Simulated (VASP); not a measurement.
# InAs in VASP: relaxation of the atoms with PBE+D3(BJ)

Aim: the relaxation of the atoms of InAs with PBE+D3(BJ).

All numbers are computed with VASP 6.6.1; they aren't measurements. Logs are shortened: lines on timing, memory, paths and dates and some standing lists are left out, and cuts for length are marked.

## (1) The cell of the first run

The cell holds a slab with vacuum, 4 atoms: a = 4.335 Å, b = 4.335 Å, c = 18.839 Å, α = 90.00°, β = 90.00°, γ = 120.00°.

## (2) Relaxation of the atoms, PBE+D3(BJ) (layers slid over each other)

INCAR reads:

```
PREC = Accurate ; ENCUT = 450
EDIFF = 1E-7 ; ISMEAR = 0
SIGMA = 0.05 ; LREAL = F
LASPH = T ; NELM = 120
ALGO = Normal ; ISIF = 2
LWAVE = F ; LCHARG = F
LDIPOL = T ; IDIPOL = 3
DIPOL = 0.5 0.5 0.351 ; GGA = PE
IVDW = 12 ; IBRION = 2
NSW = 40 ; EDIFFG = -0.003
GGA_COMPAT = F ; NELMIN = 4
NELMDL = -8
```

KPOINTS reads:

```
regular mesh
0
Gamma
  6 6 1
```

POSCAR reads:

```
InAs
1.0
    4.3353545871      0.0000000000      0.0000000000
   -2.1676772936      3.7545272069      0.0000000000
    0.0000000000      0.0000000000     18.8390631830
In As
2 2
Selective dynamics
Direct
    0.3333333333      0.6666666667      0.2803224763  F F T
    0.1666666667      1.3333333333      0.4632690085  F F T
    0.6666666667      0.3333333333      0.2388653807  F F F
    0.5000000000      1.0000000000      0.4198142068  F F T
```

Potentials or basis: VASP PAW PBE potentials, release 64 (In_d, As).

Launch:

```bash
$ cat potpaw_PBE.64/In_d/POTCAR potpaw_PBE.64/As/POTCAR > POTCAR
$ mpirun -np 1 vasp_std > vasp.out
```

OUTCAR:

```text
PREC = Accurate
   ENCUT = 450
   EDIFF = 1E-7
   ISMEAR = 0
   LREAL = F
   LASPH = T
   NELM = 120
   ISIF = 2
   GGA = PE
   IVDW = 12
   IBRION = 2
   NSW = 40
   EDIFFG = -0.003
   NELMIN = 4
   NELMDL = -8
 IVDW          = 12

 ion  position               nearest neighbor table
   1  0.333  0.667  0.280-   3 2.62   3 2.62   3 2.62   4 2.91   2 3.67
   2  0.167  0.333  0.463-   4 2.63   4 2.63   4 2.63   1 3.67
   3  0.667  0.333  0.239-   1 2.62   1 2.62   1 2.62
   4  0.500  0.000  0.420-   2 2.63   2 2.63   2 2.63   1 2.91

  LATTYP: Found a hexagonal cell.
 ALAT       =     4.3353545871
 C/A-ratio  =     4.3454492140

  Lattice vectors:

 A1 = (   4.3353545871,   0.0000000000,   0.0000000000)
 A2 = (  -2.1676772936,   3.7545272069,   0.0000000000)
 A3 = (   0.0000000000,   0.0000000000,  18.8390631830)

Analysis of symmetry for initial positions (statically):
=====================================================================
 Subroutine PRICEL returns:
 Original cell was already a primitive cell.

 Routine SETGRP: Setting up the symmetry group for a
 hexagonal supercell.

 Subroutine GETGRP returns: Found  2 space group operations
 (whereof  2 operations were pure point group operations)
 out of a pool of 24 trial point group operations.

The static configuration has the point symmetry C_1h.

Analysis of symmetry for dynamics (positions and initial velocities):
=====================================================================
 Subroutine PRICEL returns:
 Original cell was already a primitive cell.

 Routine SETGRP: Setting up the symmetry group for a
 hexagonal supercell.

 Subroutine GETGRP returns: Found  2 space group operations
 (whereof  2 operations were pure point group operations)
 out of a pool of 24 trial point group operations.

The dynamic configuration has the point symmetry C_1h.

Analysis of constrained symmetry for selective dynamics:
=====================================================================
 Subroutine PRICEL returns:
 Original cell was already a primitive cell.

 Routine SETGRP: Setting up the symmetry group for a
 hexagonal supercell.

 Subroutine GETGRP returns: Found  2 space group operations
 (whereof  2 operations were pure point group operations)
 out of a pool of 24 trial point group operations.

The constrained configuration has the point symmetry C_1h.

 Subroutine INISYM returns: Found  2 space group operations
[... 89 lines left out ...]
   EDIFF  = 0.1E-06   stopping-criterion for ELM
   LREAL  =      F    real-space projection
   EDIFFG = -.3E-02   stopping-criterion for IOM
   NSW    =     40    number of steps for IOM
   IBRION =      2    ionic relax: 0-MD 1-quasi-New 2-CG
   NFREE  =      1    steps in history (QN), initial steepest desc. (CG)
   ISIF   =      2    stress and relaxation
   ISYM   =      2    0-nonsym 1-usesym 2-fastsym
   POTIM  = 0.5000    time-step for ionic-motion
   TEBEG  =    0.0;   TEEND  =   0.0 temperature during run
   PSTRESS=    0.0 pullay stress
   NELECT =      36.0000    total number of electrons
   NUPDOWN=      -1.0000    fix difference up-down
   EMIN   =  10.00;   EMAX   =-10.00  energy-range for DOS
   EFERMI =   0.00;   METHOD = LEGACY
   ISMEAR =     0;   SIGMA  =   0.05  broadening in eV -4-tet -1-fermi 0-gaus
   EFERMI_NEDOS =   21; number of points for ismear=-14 and -15
   IALGO  =     38    algorithm
   IMIX   =      4    mixing-type and parameters
     AMIX     =   0.40;   BMIX     =  1.00
     AMIX_MAG =   1.60;   BMIX_MAG =  1.00
  volume/ion in A,a.u.               =      76.66       517.34
  Fermi-wavevector in a.u.,A,eV,Ry     =   0.801609  1.514821  8.742791  0.642577
  Thomas-Fermi vector in A             =   1.909129
   LORBIT       =      0    0 simple, 1 ext, 2 COOP (PROOUT), +10 PAW based schemes
   GGA     = PE    functional components
   LHFCALC =     F    Hartree Fock is set to
   AEXX    =    0.0000 exact exchange contribution
   IVDW    =    12    specifies the selected vdW correction
   LEPSILON=     F    determine dielectric tensor
   LRPA    =     F    only Hartree local field effects (RPA)
 conjugate gradient relaxation of ions
 non-spin polarized calculation
 Gauss-broadening in eV      SIGMA  =   0.05
  energy-cutoff  :      450.00
  volume of cell :      306.65
 maximum number of plane-waves:      6695
 NGX is ok and might be reduce to    30
   NGX = 15   NGY = 15   NGZ = 65

--------------------------------------- Ionic step        1  -------------------------------------------

 number of electron      36.0000022 magnetization

 Free energy of the ion-electron system (eV)
  ---------------------------------------------------
  ext. energy  EPLUGINS =         0.00000000
  ---------------------------------------------------
  free energy    TOTEN  =       -13.92227073 eV

  energy without entropy =      -13.92227073  energy(sigma->0) =      -13.92227073

------------------------ aborting loop because EDIFF is reached ----------------------------------------

 Edisp (eV)   -0.85805

 E8    (eV) :    -0.4150
[... 327 lines left out ...]
--------------------------------------- Ionic step        9  -------------------------------------------

 number of electron      36.0000021 magnetization

 dipolmoment           0.000000      0.000000     -0.133458 electrons x Angstroem

 Free energy of the ion-electron system (eV)
  ---------------------------------------------------
  ext. energy  EPLUGINS =         0.00000000
  ---------------------------------------------------
  free energy    TOTEN  =       -13.92377541 eV

  energy without entropy =      -13.92377541  energy(sigma->0) =      -13.92377541

 E-fermi :  -1.1949     XC(G=0):  -4.0277

 val. band max:       -1.4088293702   @ k =   0.0000   0.0000   0.0000
 cond. band min:      -0.9576464452   @ k =   0.0000   0.5000   0.0000
 fundamental gap:      0.4511829250
 Fermi energy:        -1.1948928581

 k-point     1 :       0.0000    0.0000    0.0000
  band No.  band energies     occupation
      1     -16.0128      2.00000
      2     -15.9515      2.00000
      3     -15.9286      2.00000
      4     -15.8747      2.00000
      5     -15.8384      2.00000
      6     -15.4781      2.00000
[... 314 lines left out ...]
     21       2.5411      0.00000
     22       3.3983      0.00000

------------------------ aborting loop because EDIFF is reached ----------------------------------------

 vacuum level on the upper side and lower side of the slab       (xc-potential included)        -0.790         0.672

 Edisp (eV)   -0.85795

 E8    (eV) :    -0.4149

  FORCE on cell =-STRESS in cart. coord.  units (eV):
  Direction    XX          YY          ZZ          XY          YZ          ZX
  --------------------------------------------------------------------------------------
  -------------------------------------------------------------------------------------
  Total      -0.11384    -0.07017     0.00503     0.00000    -0.78254     0.00000
  in kB      -0.59481    -0.36660     0.02630     0.00000    -4.08864     0.00000
  external pressure =       -0.31 kB  Pullay stress =        0.00 kB
[... 19 lines left out ...]
  FREE ENERGIE OF THE ION-ELECTRON SYSTEM (eV)
  ---------------------------------------------------
  free  energy   TOTEN  =       -14.7817300846 eV

  energy  without entropy=      -14.7817300846  energy(sigma->0) =      -14.78173008

 reached required accuracy - stopping structural energy minimisation

 vacuum level on the upper side and lower side of the slab         2.467         3.975
```

OSZICAR:

```text
N       E                     dE             d eps       ncg     rms          rms(c)
DAV:   1     0.268427723567E+03    0.26843E+03   -0.14069E+04   596   0.123E+03
DAV:   2     0.119081386589E+02   -0.25652E+03   -0.25301E+03   644   0.319E+02
DAV:   3    -0.137366246671E+02   -0.25645E+02   -0.25463E+02   712   0.133E+02
DAV:   4    -0.147100376684E+02   -0.97341E+00   -0.97216E+00   678   0.308E+01
[... 84 lines left out ...]
       N       E                     dE             d eps       ncg     rms          rms(c)
DAV:   1    -0.139237729908E+02   -0.40710E-04   -0.12035E-03   702   0.168E-01    0.782E-03
DAV:   2    -0.139237754507E+02   -0.24599E-05   -0.25218E-05   742   0.351E-02    0.222E-03
DAV:   3    -0.139237754150E+02    0.35665E-07   -0.51830E-07   746   0.614E-03    0.228E-03
DAV:   4    -0.139237754075E+02    0.75947E-08   -0.49127E-08   388   0.168E-03
   9 F= -.14781730E+02 E0= -.14781730E+02  d E =-.165392E-05
```

It took 7.5 min on 1 thread of Intel Xeon Platinum 8488C (Sapphire Rapids), shared host; peak memory 0.4 GiB.

What came out:

| Property | Result |
| --- | --- |
| Free energy | -14.7817 eV |
| Energy gained by relaxing | 0.4 meV/atom |
| Ionic steps | 9 |
| Band gap on the k mesh | 0.45 eV (least direct gap 0.74 eV) |
| Dispersion energy per atom | -0.214 eV |

Step by step:
```tsv
step	energy change (eV)	largest force on free atoms (eV/Å)	pressure (GPa)
1	0.0000	0.0826	0.03
2	-0.0005	0.0655	0.02
3	-0.0013	0.0141	-0.02
4	-0.0014	0.0114	-0.03
5	-0.0014	0.0115	-0.03
6	-0.0014	0.0078	-0.03
7	-0.0014	0.0035	-0.03
8	-0.0014	0.0036	-0.03
9	-0.0014	0.0024	-0.03
```

Final structure:
```
In As
1.0
     4.33535    0.00000    0.00000
    -2.16768    3.75453    0.00000
     0.00000    0.00000   18.83906
In As
2 2
Direct
  0.33333 0.66667 0.28065
  0.16667 0.33333 0.46431
  0.66667 0.33333 0.23887
  0.50000 0.00000 0.41899
```

Levels at points of the mesh, in eV from the valence-band top:
```
           k point  band 16  band 17  band 18  band 19  band 20  band 21
(0.00, 0.00, 0.00)    -0.72    -0.05     0.00     0.74     1.11     2.08
(0.50, 0.00, 0.00)    -1.89    -1.17    -0.42     1.03     1.50     2.43
(0.00, 0.50, 0.00)    -1.85    -1.06    -0.80     0.45     1.75     2.60
```

Caveat: the cell differs from its parent crystal (layers slid over each other); spin-orbit coupling is left out, which moves the levels of the heavy elements.
